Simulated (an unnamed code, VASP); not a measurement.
## CeNi in VASP and in the unnamed code

```
Ce Ni
1.0
     0.00000    2.77172    2.77172
     2.77172    0.00000    2.77172
     2.77172    2.77172    0.00000
Ce Ni
1 1
Direct
  0.00000 0.00000 0.00000
  0.50000 0.50000 0.50000
```

Alike in both runs: functional r2SCAN; k mesh 6 × 6 × 6; occupations gaussian, width 0.064 eV; no spin polarisation.

The unnamed code relaxed the structure, and its values are those at the end. VASP's run is a single point on that final structure, the one shown.

|  | VASP | unnamed code |
| --- | --- | --- |
| version | VASP 6.6.1 | unnamed code |
| potentials or method | VASP PAW PBE potentials, release 64 (Ce, Ni) | PAW plane waves |
| plane-wave cutoff (eV) | 800 | 500 |
| valence electrons in the cell | 22 | 30 |

```tsv
	VASP	unnamed code	unnamed code less VASP
gap on the k mesh at the Fermi level (eV)	none	none	-
pressure (GPa)	0.1	0.0	-0.08
```

VASP's potentials were made for PBE, not for r2SCAN. A gap of «none» marks a metal or a gap that the smearing closes. With one functional, cell and mesh, what is left measures potentials, basis and numerics. VASP's potentials hold 22 valence electrons a cell and the unnamed code's 30, so a difference there can come from the potentials and not from the codes.

Spin-orbit coupling is off throughout.

How long it took:

|  | VASP | unnamed code |
| --- | --- | --- |
| wall time | not given | 14 s |
| run on | 1 core | 1 thread |
| processor | Intel Xeon 8481C | Intel Xeon 6975P-C (Granite Rapids) |
| launch command | `mpirun -np 1 vasp_std > vasp.out` | `dft run input.yaml --threads 1 --pin off --max-ram 2560MiB --backend cpu --events-out ev --progress --plain --runs-dir out` |

Each run was timed once on a host shared with other jobs, which can slow it. The unnamed code's time covers its whole relaxation, of 6 steps. The unnamed code was a development build.
